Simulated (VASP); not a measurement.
Set up this calculation in VASP 6.6.1, as the native input.

* Task: single point
* Functional: PBEsol
* Potentials or basis: VASP PAW PBE potentials, release 64 (Th)
* Cutoff: 400 eV
* k mesh: 1 × 1 × 1
* Occupations: fermi-dirac, width 0.01 eV
* Spin: collinear spin
* Starting moments: [4.0] μB
* Dipole correction: no
* Further INCAR settings: ALGO = Normal; EDIFF = 1e-06; NBANDS = 16; ISYM = 0

The structure of Th lies in POSCAR:

```
Th
1.0
   14.0000000000      0.0000000000      0.0000000000
    0.0000000000     14.4000000000      0.0000000000
    0.0000000000      0.0000000000     14.8000000000
Th
1
Direct
    0.5000000000      0.5000000000      0.5000000000
```

One way to write it, as run:

INCAR

```
  PREC = Accurate
  ENCUT = 400
  EDIFF = 1E-6
  ISMEAR = -1
  SIGMA = 0.01
  LREAL = F
  LASPH = T
  NELM = 200
  ALGO = Normal
  ISIF = 2
  LWAVE = F
  LCHARG = F
  ISPIN = 2
  MAGMOM = 4
  LORBIT = 11
  LMAXMIX = 6
  GGA = PS
  NBANDS = 16
  ISYM = 0
  GGA_COMPAT = F
```

KPOINTS

```
regular mesh
0
Gamma
  1 1 1
```

Potentials or basis: VASP PAW PBE potentials, release 64 (Th).

Run with:

```bash
$ cat potpaw_PBE.64/Th/POTCAR > POTCAR
$ mpirun -np 1 vasp_gam > vasp.out
```

It gave:

```json
{
  "Pressure": "0.0 GPa",
  "Band gap on the k mesh": "0.34 eV",
  "Net moment": "4.00 μB per cell",
  "Site moments": "Th +1.63 μB",
  "Valence electrons inside the program's atomic spheres": "Th 9.24"
}
```

Caveat: the PAW data sets were made with another functional, which shifts forces and pressure a little; spin-orbit coupling is left out, which moves the levels of the heavy elements.

Run time: 8.4 min on 1 thread of Intel(R) Xeon(R) Platinum 8375C CPU @ 2.90GHz (Ice Lake), with other jobs on the host, peak memory 2 GiB.
